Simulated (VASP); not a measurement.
Input of a VASP 6.6.1 run:

INCAR

```
SYSTEM = In2Se3
PREC = Accurate
ENCUT = 400
EDIFF = 1E-6
ISMEAR = 0
SIGMA = 0.03
LREAL = .False.
LASPH = .True.
NELM = 120
ALGO = Normal
ISIF = 2
LWAVE = .False.
LCHARG = .True.
LDIPOL = .True.
IDIPOL = 3
DIPOL = 0.5 0.5 0.278
LELF = .True.
LVHAR = .True.
LVACPOTAV = .True.
NBANDS = 30
GGA_COMPAT = .False.
NELMDL = -8
```

Contents of KPOINTS:

```
regular mesh
0
Gamma
  12 12 1
  0 0 0
```

Contents of POSCAR:

```
In2Se3
1.0
    3.9795560050      0.0000000000      0.0000000000
   -1.9897780025      3.4463965961      0.0000000000
    0.0000000000      0.0000000000     37.2999999992
Se In
3 2
Direct
    0.3333333333      0.6666666667      0.1866460906
    0.6666666667      0.3333333333      0.2867728413
    0.3333333333      0.6666666667      0.3659546053
    0.6666666667      0.3333333333      0.2199001017
    0.0000000000      0.0000000000      0.3308067901
```

Potentials or basis: VASP PAW LDA potentials, release 64 (Se, In_d).

The run is started by

```sh
$ cat potpaw_LDA.64/Se/POTCAR potpaw_LDA.64/In_d/POTCAR > POTCAR
$ mpirun -np 1 vasp_std > vasp.out
```

Task: Predict the band gap on the k mesh.

Result: 0.76 eV (least direct gap 0.84 eV).

Task: Predict the ionisation potential of the upper face.

Result: 6.49 eV.

Task: Estimate the largest force.

Result: 0.029 eV/Å.

Forces in eV/Å, atoms in the order of the input:
```
Se   0.000  0.000 -0.029
Se   0.000  0.000 -0.002
Se   0.000  0.000  0.021
In   0.000  0.000  0.007
In   0.000  0.000  0.002
```

Caveat: semilocal functionals underestimate gaps, and a narrow one can read as zero; spin-orbit coupling is left out, which moves the levels of the heavy elements.

Time and hardware: the LDA single point behind this (5 atoms in its input) needed 16 min of wall time on one MPI rank of Intel Xeon 8259CL. The host was shared with other jobs.
